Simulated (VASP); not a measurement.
Wanted: the native input for a VASP 6.6.1 run.

| Item | Value |
| --- | --- |
| Task | single point |
| Functional | PBE |
| Dispersion | D3(BJ) |
| Potentials or basis | VASP PAW PBE potentials, release 64 (Mo_sv, S) |
| Cutoff | 520 eV |
| k mesh | 12 × 12 × 4 |
| Occupations | gaussian, width 0.05 eV |
| Spin | no spin polarisation |
| Dipole correction | no |
| Further INCAR settings | ALGO = Normal; EDIFF = 1e-06; NBANDS = 35 |

The structure of MoS2 lies in POSCAR:

```
MoS2
1.0
    3.1965913892      0.0000000000      0.0000000000
   -1.5982956946      2.7683293486      0.0000000000
    0.0000000000      0.0000000000     11.7280312743
Mo S
2 4
Direct
    0.3333333333      0.6666666667      0.2500000000
    0.6666666667      0.3333333333      0.7500000000
    0.3333333333      0.6666666667      0.6204905687
    0.6666666667      0.3333333333      0.1204905687
    0.3333333333      0.6666666667      0.8795094313
    0.6666666667      0.3333333333      0.3795094313
```

This cell differs from its parent crystal: strain +0.015 along x and y, -0.030 along z.

One way to write it, as run:

INCAR

```
SYSTEM = MoS2
PREC     = Accurate       ! precision mode
ENCUT    = 520            ! plane-wave cutoff, eV
EDIFF    = 1E-6           ! SCF threshold, eV
ISMEAR   = 0              ! smearing method
SIGMA    = 0.05           ! smearing width, eV
LREAL    = .False.        ! projectors in reciprocal space
LASPH    = .True.         ! aspherical terms in the spheres
NELM     = 80             ! most SCF steps
ALGO     = Normal         ! electronic algorithm
ISIF     = 2              ! what is computed and relaxed
LWAVE    = .False.        ! write WAVECAR
LCHARG   = .False.        ! write CHGCAR
GGA      = PE             ! functional
IVDW     = 12             ! dispersion correction
NBANDS   = 35             ! bands
```

KPOINTS

```
Automatic mesh
0
Gamma
  12 12 4
  0 0 0
```

Potentials or basis: VASP PAW PBE potentials, release 64 (Mo_sv, S).

Run with:

```bash
$ cat potpaw_PBE.64/Mo_sv/POTCAR potpaw_PBE.64/S/POTCAR > POTCAR
$ mpirun -np 1 vasp_std > vasp.out
```

Results of the run:

| Item | Value |
| --- | --- |
| Pressure | 0.6 GPa |
| Largest force | 0.538 eV/Å |
| Band gap on the k mesh | 0.50 eV (least direct gap 1.48 eV) |
| Dispersion energy per atom | -0.438 eV |

Caveat: the cell differs from its parent crystal (strain +0.015 along x and y, -0.030 along z); the stress differs along the axes, from -2 to 6 GPa.

It took 3.7 min on 1 thread of Intel(R) Xeon(R) Platinum 8259CL CPU @ 2.50GHz (Skylake/Cascade Lake), with other jobs on the host, peak memory 0.32 GiB.
